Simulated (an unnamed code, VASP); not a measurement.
**Two plane-wave programs on Os**

```
Os
1.0
     2.73938    0.00000    0.00000
    -1.36969    2.37237    0.00000
     0.00000    0.00000    4.31382
Os
2
Direct
  0.33333 0.66667 0.25000
  0.66667 0.33333 0.75000
```

Alike in both runs: task single point; functional r2SCAN; k mesh 13 × 13 × 7; occupations fermi-dirac, width 0.3 eV; no spin polarisation.

|  | VASP | unnamed code |
| --- | --- | --- |
| version | VASP 6.6.1 | unnamed code |
| potentials or method | VASP PAW PBE potentials, release 64 (Os_sv_GW) | plane waves (500 eV) with PAW, scalar-relativistic |
| plane-wave cutoff (eV) | 620 | 500 |
| valence electrons in the cell | 32 | 32 |

|  | VASP | unnamed code | unnamed code less VASP |
| --- | --- | --- | --- |
| pressure (GPa) | 0.8 | 1.5 | +0.75 |
| traceless stress, the component that is largest in VASP (GPa) | 1.16 | 1.16 | -0.007 |

VASP's potentials were made for PBE, not for r2SCAN.

Neither program's run includes spin-orbit coupling.

Run times:

|  | VASP | unnamed code |
| --- | --- | --- |
| wall time | not given | 3.5 s |
| run on | 1 core | 2 threads |
| processor | Intel Xeon Platinum 8488C (Sapphire Rapids) | Arm Neoverse V2 |
| launch command | `mpirun -np 1 vasp_std > vasp.out` | `dft run input.yaml --threads 2 --pin off --max-ram 5120MiB --backend cpu --events-out ev --progress --plain --runs-dir out` |

Each time is that of a single run on a host shared with other jobs, which can slow it. A time includes anything else that the run computed. The unnamed code was a development build.
